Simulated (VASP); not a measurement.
# ReBi (F-43m) in VASP: notebook

Runs on ReBi. Level: PBEsol. Tasks: single point.

Program: VASP 6.6.1. These are calculated values, not measurements. Logs are shortened: lines on timing, memory, paths and dates and some standing lists are left out, and cuts for length are marked.

## (1) The cell of the first run

Symmetry: F-43m, No. 216, cubic system. Conventional cell: a = 6.053 Å, b = 6.053 Å, c = 6.053 Å, α = 90.00°, β = 90.00°, γ = 90.00°. Within 3.5 Å of Re (site symmetry -43m) lie 4 Bi at 2.62 Å. Within 3.5 Å of Bi (site symmetry -43m) lie 4 Re at 2.62 Å.

## (2) Single point, PBEsol (27.72 Å³/atom)

Contents of INCAR:

```
SYSTEM = ReBi
  PREC = Accurate
  ENCUT = 520
  EDIFF = 1E-7
  ISMEAR = 0
  SIGMA = 0.05
  LREAL = .False.
  LASPH = .True.
  NELM = 60
  ALGO = Normal
  ISIF = 2
  LWAVE = .False.
  LCHARG = .True.
  GGA = PS
  LELF = .True.
  LVHAR = .True.
  NBANDS = 18
```

Contents of KPOINTS:

```
regular mesh
0
Gamma
  10 10 10
  0 0 0
```

Contents of POSCAR:

```
ReBi
1.0
    0.0000000000      3.0262598134      3.0262598134
    3.0262598134      0.0000000000      3.0262598134
    3.0262598134      3.0262598134      0.0000000000
Re Bi
1 1
Direct
    0.0000000000      0.0000000000      0.0000000000
    0.2500000000      0.2500000000      0.2500000000
```

Potentials or basis: VASP PAW PBE potentials, release 64 (Re, Bi_d).

Run with:

```sh
> cat potpaw_PBE.64/Re/POTCAR potpaw_PBE.64/Bi_d/POTCAR > POTCAR
> mpirun -np 1 vasp_std > vasp.out
```

OUTCAR:

```text
SYSTEM = ReBi
   PREC = Accurate
   ENCUT = 520
   EDIFF = 1E-7
   ISMEAR = 0
   LREAL = .False.
   LASPH = .True.
   NELM = 60
   ISIF = 2
   GGA = PS

 ion  position               nearest neighbor table
   1  0.000  0.000  0.000-   2 2.62   2 2.62   2 2.62   2 2.62
   2  0.250  0.250  0.250-   1 2.62   1 2.62   1 2.62   1 2.62

  LATTYP: Found a face centered cubic cell.
 ALAT       =     6.0525196268

  Lattice vectors:

 A1 = (   0.0000000000,   3.0262598134,   3.0262598134)
 A2 = (   3.0262598134,   0.0000000000,   3.0262598134)
 A3 = (   3.0262598134,   3.0262598134,   0.0000000000)

Analysis of symmetry for initial positions (statically):
=====================================================================
 Subroutine PRICEL returns:
 Original cell was already a primitive cell.

 Routine SETGRP: Setting up the symmetry group for a
 face centered cubic supercell.

 Subroutine GETGRP returns: Found 24 space group operations
 (whereof 24 operations were pure point group operations)
 out of a pool of 48 trial point group operations.

The static configuration has the point symmetry T_d .

Analysis of symmetry for dynamics (positions and initial velocities):
=====================================================================
 Subroutine PRICEL returns:
 Original cell was already a primitive cell.

 Routine SETGRP: Setting up the symmetry group for a
 face centered cubic supercell.

 Subroutine GETGRP returns: Found 24 space group operations
 (whereof 24 operations were pure point group operations)
 out of a pool of 48 trial point group operations.

The dynamic configuration has the point symmetry T_d .

 Subroutine INISYM returns: Found 24 space group operations
 (whereof 24 operations are pure point group operations),
 and found     1 'primitive' translations

----------------------------------------------------------------------------------------

                                     Primitive cell

  volume of cell :      55.4305

  direct lattice vectors                    reciprocal lattice vectors
     0.000000000  3.026259813  3.026259813    -0.165220447  0.165220447  0.165220447
     3.026259813  0.000000000  3.026259813     0.165220447 -0.165220447  0.165220447
     3.026259813  3.026259813  0.000000000     0.165220447  0.165220447 -0.165220447

  length of vectors
     4.279777671  4.279777671  4.279777671     0.286170209  0.286170209  0.286170209

  position of ions in fractional coordinates (direct lattice)
     0.000000000  0.000000000  0.000000000
     0.250000000  0.250000000  0.250000000

  ion indices of the primitive-cell ions
   primitive index   ion index
                 1           1
                 2           2

----------------------------------------------------------------------------------------

 KPOINTS: regular mesh

Automatic generation of k-mesh.
 Grid dimensions read from file:
 generate k-points for:   10   10   10

 Generating k-lattice:

  Cartesian coordinates                     Fractional coordinates (reciprocal lattice)
    -0.016522045  0.016522045  0.016522045     0.100000000  0.000000000  0.000000000
     0.016522045 -0.016522045  0.016522045     0.000000000  0.100000000  0.000000000
     0.016522045  0.016522045 -0.016522045     0.000000000  0.000000000  0.100000000

  Length of vectors
     0.028617021  0.028617021  0.028617021

  Shift w.r.t. Gamma in fractional coordinates (k-lattice)
     0.000000000  0.000000000  0.000000000

 Subroutine IBZKPT returns following result:
 ===========================================

 Found     47 irreducible k-points:

 Following reciprocal coordinates:
            Coordinates               Weight
  0.000000  0.000000  0.000000      1.000000
  0.100000  0.000000  0.000000      8.000000
  0.200000  0.000000  0.000000      8.000000
  0.300000  0.000000  0.000000      8.000000
  0.400000  0.000000  0.000000      8.000000
  0.500000  0.000000  0.000000      4.000000
[... 16 lines left out ...]
  0.300000  0.300000  0.000000      6.000000
  0.400000  0.300000  0.000000     24.000000
 [... further k-points ...]
   k-points           NKPTS =     47   k-points in BZ     NKDIM =     47   number of bands    NBANDS=     18
   number of dos      NEDOS =    301   number of ions     NIONS =      2
   total plane-waves  NPLWV =  32768
   dimension x,y,z NGX =    32 NGY =   32 NGZ =   32
   dimension x,y,z NGXF=    64 NGYF=   64 NGZF=   64
   ions per type =               1   1
   NGX,Y,Z   is equivalent  to a cutoff of  12.43, 12.43, 12.43 a.u.
   NGXF,Y,Z  is equivalent  to a cutoff of  24.86, 24.86, 24.86 a.u.
 SYSTEM =  ReBi
   PREC   = accura    normal or accurate (medium, high low for compatibility)
   ISTART =      0    job   : 0-new  1-cont  2-samecut
   ICHARG =      2    charge: 1-file 2-atom 10-const
   ISPIN  =      1    spin polarized calculation?
   LNONCOLLINEAR =      F non collinear calculations
   LSORBIT =      F    spin-orbit coupling
   LASPH  =      T    aspherical Exc in radial PAW
   ENCUT  =  520.0 eV  38.22 Ry    6.18 a.u.   7.96  7.96  7.96*2*pi/ulx,y,z
   NELM   =     60;   NELMIN=  2; NELMDL= -5     # of ELM steps
   EDIFF  = 0.1E-06   stopping-criterion for ELM
   LREAL  =      F    real-space projection
   EDIFFG = 0.1E-05   stopping-criterion for IOM
   NSW    =      0    number of steps for IOM
   IBRION =     -1    ionic relax: 0-MD 1-quasi-New 2-CG
   NFREE  =      0    steps in history (QN), initial steepest desc. (CG)
   ISIF   =      2    stress and relaxation
   ISYM   =      2    0-nonsym 1-usesym 2-fastsym
   POTIM  = 0.5000    time-step for ionic-motion
   TEBEG  =    0.0;   TEEND  =   0.0 temperature during run
   PSTRESS=    0.0 pullay stress
   NELECT =      22.0000    total number of electrons
   NUPDOWN=      -1.0000    fix difference up-down
   EMIN   =  10.00;   EMAX   =-10.00  energy-range for DOS
   EFERMI =   0.00;   METHOD = LEGACY
   ISMEAR =     0;   SIGMA  =   0.05  broadening in eV -4-tet -1-fermi 0-gaus
   EFERMI_NEDOS =   21; number of points for ismear=-14 and -15
   IALGO  =     38    algorithm
   IMIX   =      4    mixing-type and parameters
     AMIX     =   0.40;   BMIX     =  1.00
     AMIX_MAG =   1.60;   BMIX_MAG =  1.00
  volume/ion in A,a.u.               =      27.72       187.03
  Fermi-wavevector in a.u.,A,eV,Ry     =   1.203094  2.273518 19.693547  1.447435
  Thomas-Fermi vector in A             =   2.338857
   LORBIT       =      0    0 simple, 1 ext, 2 COOP (PROOUT), +10 PAW based schemes
   GGA     = PS    functional components
   LHFCALC =     F    Hartree Fock is set to
   AEXX    =    0.0000 exact exchange contribution
   IVDW    =     0    specifies the selected vdW correction
   LEPSILON=     F    determine dielectric tensor
   LRPA    =     F    only Hartree local field effects (RPA)
 non-spin polarized calculation
 Gauss-broadening in eV      SIGMA  =   0.05
  energy-cutoff  :      520.00
  volume of cell :       55.43
 maximum number of plane-waves:      1524
   NGX = 15   NGY = 15   NGZ = 15

 number of electron      21.9999996 magnetization

 Free energy of the ion-electron system (eV)
  ---------------------------------------------------
  ext. energy  EPLUGINS =         0.00000000
  ---------------------------------------------------
  free energy    TOTEN  =       -13.38465054 eV

  energy without entropy =      -13.37904829  energy(sigma->0) =      -13.38184942

 E-fermi :   4.9756     XC(G=0): -10.3635

 val. band max:        4.9662588859   @ k =  -0.3000   0.5000   0.2000
 cond. band min:       5.0054040180   @ k =   0.5000   0.4000   0.0000
 fundamental gap:      0.0391451321
 Fermi energy:         4.9756373641

 k-point     1 :       0.0000    0.0000    0.0000
  band No.  band energies     occupation
      1     -17.1048      2.00000
      2     -17.1048      2.00000
      3     -17.1048      2.00000
      4     -17.0513      2.00000
      5     -17.0513      2.00000
      6      -6.9496      2.00000
[... 10 lines left out ...]
     17      12.3044      0.00000
     18      12.3044      0.00000

 k-point     2 :       0.1000    0.0000    0.0000
  band No.  band energies     occupation
      1     -17.1071      2.00000
      2     -17.1051      2.00000
      3     -17.1051      2.00000
      4     -17.0504      2.00000
      5     -17.0504      2.00000
      6      -6.8643      2.00000
[... 10 lines left out ...]
     17      12.6731      0.00000
     18      12.6731      0.00000

 k-point     3 :       0.2000    0.0000    0.0000
  band No.  band energies     occupation
      1     -17.1132      2.00000
      2     -17.1056      2.00000
      3     -17.1056      2.00000
      4     -17.0483      2.00000
      5     -17.0483      2.00000
      6      -6.6288      2.00000
[... 10 lines left out ...]
     17      13.2759      0.00000
     18      13.2760      0.00000

 k-point     4 :       0.3000    0.0000    0.0000
  band No.  band energies     occupation
      1     -17.1207      2.00000
      2     -17.1057      2.00000
      3     -17.1057      2.00000
      4     -17.0463      2.00000
      5     -17.0463      2.00000
      6      -6.3090      2.00000
[... 375 lines left out ...]
      4     -17.0452      2.00000
      5     -17.0452      2.00000
      6      -6.1978      2.00000
[... 10 lines left out ...]
     17      13.9898      0.00000
     18      14.0983      0.00000

 k-point    23 :       0.3000    0.3000    0.0000
  band No.  band energies     occupation
      1     -17.1307      2.00000
      2     -17.1032      2.00000
      3     -17.1032      2.00000
      4     -17.0514      2.00000
      5     -17.0387      2.00000
      6      -6.0841      2.00000
[... 10 lines left out ...]
     17      15.6432      0.00000
     18      15.7062      0.00000

 k-point    24 :       0.4000    0.3000    0.0000
  band No.  band energies     occupation
      1     -17.1341      2.00000
      2     -17.1048      2.00000
      3     -17.1031      2.00000
      4     -17.0511      2.00000
      5     -17.0365      2.00000
      6      -5.8507      2.00000
[... 10 lines left out ...]
     17      15.3062      0.00000
     18      16.1977      0.00000

 [... further k-points ...]

------------------------ aborting loop because EDIFF is reached ----------------------------------------

  FORCE on cell =-STRESS in cart. coord.  units (eV):
  Direction    XX          YY          ZZ          XY          YZ          ZX
  --------------------------------------------------------------------------------------
  -------------------------------------------------------------------------------------
  Total        1.4124182      1.4124182      1.4124182      0.0000000      0.0000000      0.0000000
  in kB       40.8249118     40.8249118     40.8249118      0.0000000      0.0000000      0.0000000
  external PRESSURE =      40.8249118 kB  Pullay stress =       0.0000000 kB

 VOLUME and BASIS-vectors are now :
 -----------------------------------------------------------------------------
  energy-cutoff  :      520.00
  volume of cell :       55.43
      direct lattice vectors                 reciprocal lattice vectors
     0.000000000  3.026259813  3.026259813    -0.165220447  0.165220447  0.165220447
     3.026259813  0.000000000  3.026259813     0.165220447 -0.165220447  0.165220447
     3.026259813  3.026259813  0.000000000     0.165220447  0.165220447 -0.165220447

 POSITION                                       TOTAL-FORCE (eV/Angst)
 -----------------------------------------------------------------------------------
      0.00000      0.00000      0.00000         0.000000      0.000000     -0.000000
      1.51313      1.51313      1.51313        -0.000000     -0.000000      0.000000
 -----------------------------------------------------------------------------------
    total drift:                                0.000000      0.000000      0.000000

  FREE ENERGIE OF THE ION-ELECTRON SYSTEM (eV)
  ---------------------------------------------------
  free  energy   TOTEN  =       -13.3846505411 eV

  energy  without entropy=      -13.3790482915  energy(sigma->0) =      -13.38184942
```

It took 27 s on 1 thread of AMD EPYC 9R45 (Zen 5), shared host; peak memory 0.18 GiB.

Results:

```
Free energy : -13.3847 eV
Pressure    : 4.1 GPa
```

Levels at points of the mesh, in eV from the Fermi level:
| k point | band 8 | band 9 | band 10 | band 11 | band 12 | band 13 | band 14 | band 15 |
| --- | --- | --- | --- | --- | --- | --- | --- | --- |
| (0.00, 0.00, 0.00) | -2.74 | -2.74 | -0.18 | -0.18 | 2.70 | 6.36 | 6.36 | 6.36 |
| (0.50, 0.00, 0.00) | -2.40 | -2.40 | -0.04 | -0.04 | -0.02 | 3.47 | 3.47 | 4.38 |
| (0.50, 0.50, 0.00) | -1.49 | -1.49 | -0.85 | -0.05 | -0.01 | 0.95 | 0.95 | 6.14 |

Caveat: the cell stands under pressure; the PAW data sets were made with another functional, which shifts forces and pressure a little; spin-orbit coupling is left out, which moves the levels of the heavy elements.

## (3) Single point, PBEsol (28.29 Å³/atom)

This run uses another cell than the first one, of 28.29 Å³/atom.

Contents of INCAR:

```
SYSTEM = ReBi
PREC     = Accurate       ! precision mode
ENCUT    = 520            ! plane-wave cutoff, eV
EDIFF    = 1E-6           ! SCF threshold, eV
ISMEAR   = 0              ! smearing method
SIGMA    = 0.05           ! smearing width, eV
LREAL    = .FALSE.        ! projectors in reciprocal space
LASPH    = .TRUE.         ! aspherical terms in the spheres
NELM     = 100            ! most SCF steps
ALGO     = Fast           ! electronic algorithm
ISIF     = 2              ! what is computed and relaxed
LWAVE    = .FALSE.        ! write WAVECAR
LCHARG   = .TRUE.         ! write CHGCAR
GGA      = PS             ! functional
LELF     = .TRUE.         ! ELF
LVHAR    = .TRUE.       
NBANDS   = 18             ! bands
```

Contents of KPOINTS:

```
Automatic mesh
0
G
  10 10 10
  0 0 0
```

Contents of POSCAR:

```
ReBi
1.0
    0.0000000000      3.0471312303      3.0471312303
    3.0471312303      0.0000000000      3.0471312303
    3.0471312303      3.0471312303      0.0000000000
Re Bi
1 1
Direct
    0.0000000000      0.0000000000      0.0000000000
    0.2500000000      0.2500000000      0.2500000000
```

Potentials or basis: VASP PAW PBE potentials, release 64 (Re, Bi_d).

Run with:

```sh
> cat potpaw_PBE.64/Re/POTCAR potpaw_PBE.64/Bi_d/POTCAR > POTCAR
> mpirun -np 1 vasp_std > vasp.out
```

Run time: 35 s. Hardware: 1 thread of AMD EPYC 9R45 (Zen 5), shared host; peak memory 0.18 GiB.

Results (log left out):

- Free energy: -13.4067 eV
- Pressure: 1.9 GPa
- Band gap on the k mesh: zero (filled and empty bands overlap)

Levels at points of the mesh, in eV from the Fermi level:
| k point | band 9 | band 10 | band 11 | band 12 | band 13 | band 14 |
| --- | --- | --- | --- | --- | --- | --- |
| (0.00, 0.00, 0.00) | -2.68 | -0.17 | -0.17 | 2.58 | 6.20 | 6.20 |
| (0.50, 0.00, 0.00) | -2.36 | -0.04 | -0.04 | -0.03 | 3.39 | 3.39 |
| (0.50, 0.50, 0.00) | -1.48 | -0.81 | -0.07 | -0.01 | 0.94 | 0.94 |

Caveat: the PAW data sets were made with another functional, which shifts forces and pressure a little; spin-orbit coupling is left out, which moves the levels of the heavy elements.

[end of part 1 of 2]
